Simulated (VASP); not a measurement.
# Ga: single point with PBEsol

Crystal: Ga.

```
Ga
1.0
    -1.65090    1.65090    1.65090
     1.65090   -1.65090    1.65090
     1.65090    1.65090   -1.65090
Ga
1
Direct
  0.00000 0.00000 0.00000
```

This isn't the form of Ga at room conditions, which is orthorhombic.

| Quantity | Value |
| --- | --- |
| Program | VASP 6.6.1 |
| Task | single point |
| Functional | PBEsol |
| Potentials or basis | VASP PAW PBE potentials, release 64 (Ga_d) |
| Cutoff | 500 eV |
| k mesh | 17 × 17 × 17 |
| Occupations | fermi-dirac, width 0.1 eV |
| Spin | no spin polarisation |

The pressure is 0.0 GPa and the band gap on the k mesh is zero (an odd number of electrons rules out a gap without spin polarisation).

Levels at points of the mesh, in eV from the Fermi level:
```tsv
k point	band 2	band 3	band 4	band 5	band 6	band 7	band 8	band 9	band 10	band 11
(0.00, 0.00, 0.00)	-14.93	-14.93	-14.72	-14.72	-11.44	13.11	13.11	13.11	17.64	17.64
```

Run time: 10 s on 1 thread of Intel Xeon 8481C, with other jobs on the host, peak memory 0.16 GiB.

Caveat: the PAW data sets were made with another functional, which shifts forces and pressure a little.
